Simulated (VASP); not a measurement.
A run of VASP 6.6.1 is set up as follows.

Contents of INCAR:

```
SYSTEM = Cd4Te3O
  PREC = Accurate
  ENCUT = 600
  EDIFF = 1E-6
  ISMEAR = 0
  SIGMA = 0.15
  LREAL = .False.
  LASPH = .True.
  NELM = 120
  ALGO = Normal
  ISIF = 2
  LWAVE = .False.
  LCHARG = .True.
  GGA = PE
  LELF = .True.
  LVHAR = .True.
  NBANDS = 46
  GGA_COMPAT = .False.
```

The input KPOINTS:

```
Automatic mesh
0
Gamma
  3 3 1
  0 0 0
```

The input POSCAR:

```
Cd4Te3O
1.0
    4.3367491045      0.0000000000      0.0000000000
    0.0000000000      4.2514814844      0.0000000000
    0.0000000000      0.0000000000     11.4552902502
Cd Te O
4 3 1
Direct
    0.0000000000      0.0000000000      0.2940476588
    0.0000000000      0.5000000000      0.9024789119
    0.5000000000      0.5000000000      0.1122446980
    0.5000000000      0.0000000000      0.6597162920
    0.0000000000      0.5000000000      0.6475688857
    0.5000000000      0.5000000000      0.3565523753
    0.5000000000      0.0000000000      0.9169422394
    0.0000000000      0.0000000000      0.1104509589
```

Potentials or basis: VASP PAW PBE potentials, release 64 (Cd, Te, O).

The run is started by

```sh
$ cat potpaw_PBE.64/Cd/POTCAR potpaw_PBE.64/Te/POTCAR potpaw_PBE.64/O/POTCAR > POTCAR
$ mpirun -np 1 vasp_std > vasp.out
```

Predict the largest force.

0.166 eV/Å.

Estimate the pressure.

0.5 GPa.

Forces on the atoms (eV/Å):
```
Cd   0.000  0.000  0.166
Cd   0.000  0.000 -0.002
Cd   0.000  0.000 -0.003
Cd   0.000  0.000 -0.017
Te   0.000  0.000 -0.027
Te   0.000  0.000  0.026
Te   0.000  0.000  0.022
O    0.000  0.000 -0.163
```

Caveat: the k points lie up to 0.55 Å⁻¹ apart.

Run time: the PBE single point behind this (8 atoms in its input) took 83 s on one MPI rank of Intel Xeon 8481C. The host was shared with other jobs.
